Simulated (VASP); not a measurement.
# Au in VASP: notebook

Runs on Au. Level: PBE. Tasks: single point.

Program: VASP 6.6.1. These are calculated values, not measurements. Logs are shortened: lines on timing, memory, paths and dates and some standing lists are left out, and cuts for length are marked.

## Step 1: The cell of the first run

The cell holds a wire or tube with vacuum around it, 2 atoms: a = 9.000 Å, b = 9.300 Å, c = 5.161 Å, α = 90.00°, β = 90.00°, γ = 90.00°.

## Step 2: Single point, PBE, collinear spin

Input file INCAR:

```
SYSTEM = Au
  PREC = Accurate
  ENCUT = 520
  EDIFF = 1E-6
  ISMEAR = 0
  SIGMA = 0.05
  LREAL = .False.
  LASPH = .True.
  NELM = 150
  ALGO = Normal
  ISIF = 2
  LWAVE = .False.
  LCHARG = .False.
  ISPIN = 2
  MAGMOM = 0.5 0.5
  LORBIT = 11
  LMAXMIX = 4
  GGA = PE
  NBANDS = 22
```

Input file KPOINTS:

```
regular mesh
0
Gamma
  1 1 12
  0 0 0
```

Input file POSCAR:

```
Au
1.0
    9.0000000000      0.0000000000      0.0000000000
    0.0000000000      9.3000000000      0.0000000000
    0.0000000000      0.0000000000      5.1614937872
Au
2
Direct
    0.5000000000      0.5000000000     -0.0174929247
    0.5000000000      0.5000000000      0.4824929247
```

Potentials or basis: VASP PAW PBE potentials, release 64 (Au).

The run is started by

```bash
> cat potpaw_PBE.64/Au/POTCAR > POTCAR
> mpirun -np 1 vasp_std > vasp.out
```

OUTCAR:

```text
SYSTEM = Au
   PREC = Accurate
   ENCUT = 520
   EDIFF = 1E-6
   ISMEAR = 0
   LREAL = .False.
   LASPH = .True.
   NELM = 150
   ISIF = 2
   ISPIN = 2
   LORBIT = 11
   GGA = PE

 ion  position               nearest neighbor table
   1  0.500  0.500  0.983-   2 2.58   2 2.58
   2  0.500  0.500  0.482-   1 2.58   1 2.58

  LATTYP: Found a simple orthorhombic cell.
 ALAT       =     5.1614937872
 B/A-ratio  =     1.7436812619
 C/A-ratio  =     1.8018039706

  Lattice vectors:

 A1 = (   0.0000000000,   0.0000000000,   5.1614937872)
 A2 = (   9.0000000000,   0.0000000000,   0.0000000000)
 A3 = (   0.0000000000,   9.3000000000,   0.0000000000)

Analysis of symmetry for initial positions (statically):
=====================================================================
 Subroutine PRICEL returns:
 Original cell was already a primitive cell.

 Routine SETGRP: Setting up the symmetry group for a
 simple orthorhombic supercell.

 Subroutine GETGRP returns: Found  8 space group operations
 (whereof  4 operations were pure point group operations)
 out of a pool of  8 trial point group operations.

The static configuration has the point symmetry C_2v.
 The point group associated with its full space group is D_2h.

Analysis of symmetry for dynamics (positions and initial velocities):
=====================================================================
 Subroutine PRICEL returns:
 Original cell was already a primitive cell.

 Routine SETGRP: Setting up the symmetry group for a
 simple orthorhombic supercell.

 Subroutine GETGRP returns: Found  8 space group operations
 (whereof  4 operations were pure point group operations)
 out of a pool of  8 trial point group operations.

The dynamic configuration has the point symmetry C_2v.
 The point group associated with its full space group is D_2h.

Analysis of structural, dynamic, and magnetic symmetry:
=====================================================================
 Subroutine PRICEL returns:
 Original cell was already a primitive cell.

 Routine SETGRP: Setting up the symmetry group for a
 simple orthorhombic supercell.

 Subroutine GETGRP returns: Found  8 space group operations
 (whereof  4 operations were pure point group operations)
 out of a pool of  8 trial point group operations.

The overall configuration has the point symmetry C_2v.
 The point group associated with its full space group is D_2h.

 Subroutine INISYM returns: Found  8 space group operations
 (whereof  4 operations are pure point group operations),
 and found     1 'primitive' translations

----------------------------------------------------------------------------------------

                                     Primitive cell

  volume of cell :     432.0170

  direct lattice vectors                    reciprocal lattice vectors
     9.000000000  0.000000000  0.000000000     0.111111111  0.000000000  0.000000000
     0.000000000  9.300000000  0.000000000     0.000000000  0.107526882  0.000000000
     0.000000000  0.000000000  5.161493787     0.000000000  0.000000000  0.193742362

  length of vectors
     9.000000000  9.300000000  5.161493787     0.111111111  0.107526882  0.193742362

  position of ions in fractional coordinates (direct lattice)
     0.500000000  0.500000000  0.982507075
     0.500000000  0.500000000  0.482492925

  ion indices of the primitive-cell ions
   primitive index   ion index
                 1           1
                 2           2

----------------------------------------------------------------------------------------

 KPOINTS: regular mesh

Automatic generation of k-mesh.
 Grid dimensions read from file:
 generate k-points for:    1    1   12

 Generating k-lattice:

  Cartesian coordinates                     Fractional coordinates (reciprocal lattice)
     0.111111111  0.000000000  0.000000000     1.000000000  0.000000000  0.000000000
     0.000000000  0.107526882  0.000000000     0.000000000  1.000000000  0.000000000
     0.000000000  0.000000000  0.016145197     0.000000000  0.000000000  0.083333333

  Length of vectors
     0.111111111  0.107526882  0.016145197

  Shift w.r.t. Gamma in fractional coordinates (k-lattice)
     0.000000000  0.000000000  0.000000000

 Subroutine IBZKPT returns following result:
 ===========================================

 Found      7 irreducible k-points:

 Following reciprocal coordinates:
            Coordinates               Weight
  0.000000  0.000000  0.000000      1.000000
  0.000000  0.000000  0.083333      2.000000
  0.000000  0.000000  0.166667      2.000000
  0.000000  0.000000  0.250000      2.000000
  0.000000  0.000000  0.333333      2.000000
  0.000000  0.000000  0.416667      2.000000
  0.000000  0.000000  0.500000      1.000000
   k-points           NKPTS =      7   k-points in BZ     NKDIM =      7   number of bands    NBANDS=     22
   number of dos      NEDOS =    301   number of ions     NIONS =      2
   total plane-waves  NPLWV = 196000
   dimension x,y,z NGX =    70 NGY =   70 NGZ =   40
   dimension x,y,z NGXF=   140 NGYF=  140 NGZF=   80
   ions per type =               2
   NGX,Y,Z   is equivalent  to a cutoff of  12.93, 12.51, 12.88 a.u.
   NGXF,Y,Z  is equivalent  to a cutoff of  25.86, 25.03, 25.77 a.u.
 SYSTEM =  Au
   PREC   = accura    normal or accurate (medium, high low for compatibility)
   ISTART =      0    job   : 0-new  1-cont  2-samecut
   ICHARG =      2    charge: 1-file 2-atom 10-const
   ISPIN  =      2    spin polarized calculation?
   LNONCOLLINEAR =      F non collinear calculations
   LSORBIT =      F    spin-orbit coupling
   LASPH  =      T    aspherical Exc in radial PAW
   ENCUT  =  520.0 eV  38.22 Ry    6.18 a.u.  16.73 17.29  9.60*2*pi/ulx,y,z
   NELM   =    150;   NELMIN=  2; NELMDL= -5     # of ELM steps
   EDIFF  = 0.1E-05   stopping-criterion for ELM
   LREAL  =      F    real-space projection
   EDIFFG = 0.1E-04   stopping-criterion for IOM
   NSW    =      0    number of steps for IOM
   IBRION =     -1    ionic relax: 0-MD 1-quasi-New 2-CG
   NFREE  =      0    steps in history (QN), initial steepest desc. (CG)
   ISIF   =      2    stress and relaxation
   ISYM   =      2    0-nonsym 1-usesym 2-fastsym
   POTIM  = 0.5000    time-step for ionic-motion
   TEBEG  =    0.0;   TEEND  =   0.0 temperature during run
   PSTRESS=    0.0 pullay stress
   NELECT =      22.0000    total number of electrons
   NUPDOWN=      -1.0000    fix difference up-down
   EMIN   =  10.00;   EMAX   =-10.00  energy-range for DOS
   EFERMI =   0.00;   METHOD = LEGACY
   ISMEAR =     0;   SIGMA  =   0.05  broadening in eV -4-tet -1-fermi 0-gaus
   EFERMI_NEDOS =   21; number of points for ismear=-14 and -15
   IALGO  =     38    algorithm
   IMIX   =      4    mixing-type and parameters
     AMIX     =   0.40;   BMIX     =  1.00
     AMIX_MAG =   1.60;   BMIX_MAG =  1.00
  volume/ion in A,a.u.               =     216.01      1457.70
  Fermi-wavevector in a.u.,A,eV,Ry     =   0.606804  1.146694  5.009824  0.368212
  Thomas-Fermi vector in A             =   1.661033
   LORBIT       =     11    0 simple, 1 ext, 2 COOP (PROOUT), +10 PAW based schemes
   GGA     = PE    functional components
   LHFCALC =     F    Hartree Fock is set to
   AEXX    =    0.0000 exact exchange contribution
   IVDW    =     0    specifies the selected vdW correction
   LEPSILON=     F    determine dielectric tensor
   LRPA    =     F    only Hartree local field effects (RPA)
 spin polarized calculation
 Gauss-broadening in eV      SIGMA  =   0.05
  energy-cutoff  :      520.00
  volume of cell :      432.02
 maximum number of plane-waves:     11665
 NGX is ok and might be reduce to    70

 number of electron      22.0000003 magnetization       0.1453646

 Free energy of the ion-electron system (eV)
  ---------------------------------------------------
  ext. energy  EPLUGINS =         0.00000000
  ---------------------------------------------------
  free energy    TOTEN  =        -3.48382753 eV

  energy without entropy =       -3.47960727  energy(sigma->0) =       -3.48171740

 E-fermi :  -5.3104     XC(G=0):  -2.2788

 val. band max:       -5.3604336389   @ k =   0.0000   0.0000   0.0833
 cond. band min:      -5.2832874886   @ k =   0.0000   0.0000   0.0000
 fundamental gap:      0.0771461502
 Fermi energy:        -5.3104340594

 spin component 1

 k-point     1 :       0.0000    0.0000    0.0000
  band No.  band energies     occupation
      1     -10.2243      1.00000
      2      -8.1721      1.00000
      3      -8.1721      1.00000
      4      -6.7261      1.00000
      5      -6.7258      1.00000
      6      -6.3799      1.00000
[... 14 lines left out ...]
     21       3.3307      0.00000
     22       4.3321      0.00000
[... 126 lines left out ...]
 k-point     7 :       0.0000    0.0000    0.5000
  band No.  band energies     occupation
      1      -7.5875      1.00000
      2      -7.5869      1.00000
      3      -7.0300      1.00000
      4      -7.0299      1.00000
      5      -7.0296      1.00000
      6      -7.0295      1.00000
[... 14 lines left out ...]
     21       4.3686      0.00000
     22       4.3686      0.00000
 Fermi energy:        -5.3104340594

 spin component 2

 k-point     1 :       0.0000    0.0000    0.0000
  band No.  band energies     occupation
      1     -10.2001      1.00000
      2      -8.1045      1.00000
      3      -8.1045      1.00000
      4      -6.6963      1.00000
      5      -6.6960      1.00000
      6      -6.3679      1.00000
[... 14 lines left out ...]
     21       3.2964      0.00000
     22       4.3338      0.00000
[... 127 lines left out ...]
  band No.  band energies     occupation
      1      -7.5628      1.00000
      2      -7.5622      1.00000
      3      -6.9593      1.00000
      4      -6.9593      1.00000
      5      -6.9589      1.00000
      6      -6.9589      1.00000
[... 14 lines left out ...]
     21       4.3665      0.00000
     22       4.3665      0.00000

------------------------ aborting loop because EDIFF is reached ----------------------------------------

  FORCE on cell =-STRESS in cart. coord.  units (eV):
  Direction    XX          YY          ZZ          XY          YZ          ZX
  --------------------------------------------------------------------------------------
  -------------------------------------------------------------------------------------
  Total       -0.0505673     -0.0429197     -0.0279922      0.0000000      0.0000000      0.0000000
  in kB       -0.1875338     -0.1591717     -0.1038116      0.0000000      0.0000000      0.0000000
  external PRESSURE =      -0.1501724 kB  Pullay stress =       0.0000000 kB

 VOLUME and BASIS-vectors are now :
 -----------------------------------------------------------------------------
  energy-cutoff  :      520.00
  volume of cell :      432.02
      direct lattice vectors                 reciprocal lattice vectors
     9.000000000  0.000000000  0.000000000     0.111111111  0.000000000  0.000000000
     0.000000000  9.300000000  0.000000000     0.000000000  0.107526882  0.000000000
     0.000000000  0.000000000  5.161493787     0.000000000  0.000000000  0.193742362

 POSITION                                       TOTAL-FORCE (eV/Angst)
 -----------------------------------------------------------------------------------
      4.50000      4.65000      5.07120         0.000000      0.000000     -0.000963
      4.50000      4.65000      2.49038         0.000000      0.000000      0.000963
 -----------------------------------------------------------------------------------
    total drift:                                0.000000      0.000000      0.000004

  FREE ENERGIE OF THE ION-ELECTRON SYSTEM (eV)
  ---------------------------------------------------
  free  energy   TOTEN  =        -3.4838275261 eV

  energy  without entropy=       -3.4796072673  energy(sigma->0) =       -3.48171740

 total charge

# of ion       s       p       d       tot
------------------------------------------
    1        0.618   0.097   8.870   9.585
    2        0.618   0.097   8.870   9.585
--------------------------------------------------
tot          1.236   0.194  17.740  19.170

 magnetization (x)

# of ion       s       p       d       tot
------------------------------------------
    1        0.000  -0.000   0.073   0.073
    2        0.000  -0.000   0.073   0.073
--------------------------------------------------
tot          0.000  -0.000   0.147   0.146
```

Wall time 2 min (1 thread of Intel Xeon 6975P-C (Granite Rapids), shared host); peak memory 0.62 GiB.

What came out:

```
Free energy                                           : -3.4838 eV
Net moment                                            : 0.15 μB per cell
Site moments                                          : Au +0.07 μB
Valence electrons inside the program's atomic spheres : Au 9.59
```

Levels at points of the mesh, in eV from the Fermi level:
Spin up:
```tsv
k point	band 9	band 10	band 11	band 12	band 13	band 14
(0.00, 0.00, 0.00)	-0.16	-0.05	-0.05	4.16	4.17	4.81
(0.00, 0.00, 0.50)	-1.14	-1.14	-0.21	-0.21	6.19	6.19
```
Spin down:
| k point | band 8 | band 9 | band 10 | band 11 | band 12 | band 13 | band 14 | band 15 |
| --- | --- | --- | --- | --- | --- | --- | --- | --- |
| (0.00, 0.00, 0.00) | -0.82 | -0.14 | 0.03 | 0.03 | 4.16 | 4.18 | 4.82 | 5.97 |
| (0.00, 0.00, 0.50) | -1.11 | -1.11 | -1.11 | -0.19 | -0.19 | 6.20 | 6.20 | 6.22 |

Caveat: a moment this small can come from the mesh or the smearing; spin-orbit coupling is left out, which moves the levels of the heavy elements.

## Step 3: Single point, PBE, collinear spin

This run uses another cell than the first one.

Input file INCAR:

```
ALGO = Normal
EDIFF = 1E-6
ENCUT = 520
GGA = PE
ISIF = 2
ISMEAR = 0
ISPIN = 2
LASPH = True
LCHARG = False
LMAXMIX = 4
LORBIT = 11
LREAL = False
LWAVE = False
MAGMOM = 0.5 0.5
NBANDS = 22
NELM = 150
PREC = Accurate
SIGMA = 0.05
```

Input file KPOINTS:

```
k-points
0
Gamma
  1 1 12
```

Input file POSCAR:

```
Au
1.0
    9.0000000000      0.0000000000      0.0000000000
    0.0000000000      9.3000000000      0.0000000000
    0.0000000000      0.0000000000      5.2924142042
Au
2
Direct
    0.5000000000      0.5000000000      0.0000000000
    0.5000000000      0.5000000000      0.4650000000
```

Potentials or basis: VASP PAW PBE potentials, release 64 (Au).

The run is started by

```bash
> cat potpaw_PBE.64/Au/POTCAR > POTCAR
> mpirun -np 1 vasp_std > vasp.out
```

It took 2.2 min on 1 thread of Intel Xeon 6975P-C (Granite Rapids), shared host; peak memory 0.62 GiB.

It converged, with:

```
Free energy                                           : -3.2952 eV
Largest force                                         : 1.870 eV/Å
Net moment                                            : 0.00 μB per cell
Valence electrons inside the program's atomic spheres : Au 9.59
```

Forces on the atoms (eV/Å):
```
Au   0.000  0.000 -1.870
Au   0.000  0.000  1.870
```

Levels at points of the mesh, in eV from the Fermi level:
Spin up:
```
           k point  band 9  band 10  band 11  band 12  band 13  band 14
(0.00, 0.00, 0.00)   -0.14    -0.02    -0.02     4.20     4.22     4.72
(0.00, 0.00, 0.50)   -0.96    -0.96    -0.34     0.00     5.93     5.95
```
Spin down:
```csv
k point,band 7,band 8,band 9,band 10,band 11,band 12,band 13,band 14,band 15,band 16
"(0.00, 0.00, 0.00)",-0.79,-0.79,-0.14,-0.02,-0.02,4.20,4.22,4.72,5.92,6.06
"(0.00, 0.00, 0.50)",-1.12,-1.12,-0.96,-0.96,-0.34,0.00,5.93,5.95,6.30,6.33
```

Caveat: spin-orbit coupling is left out, which moves the levels of the heavy elements.
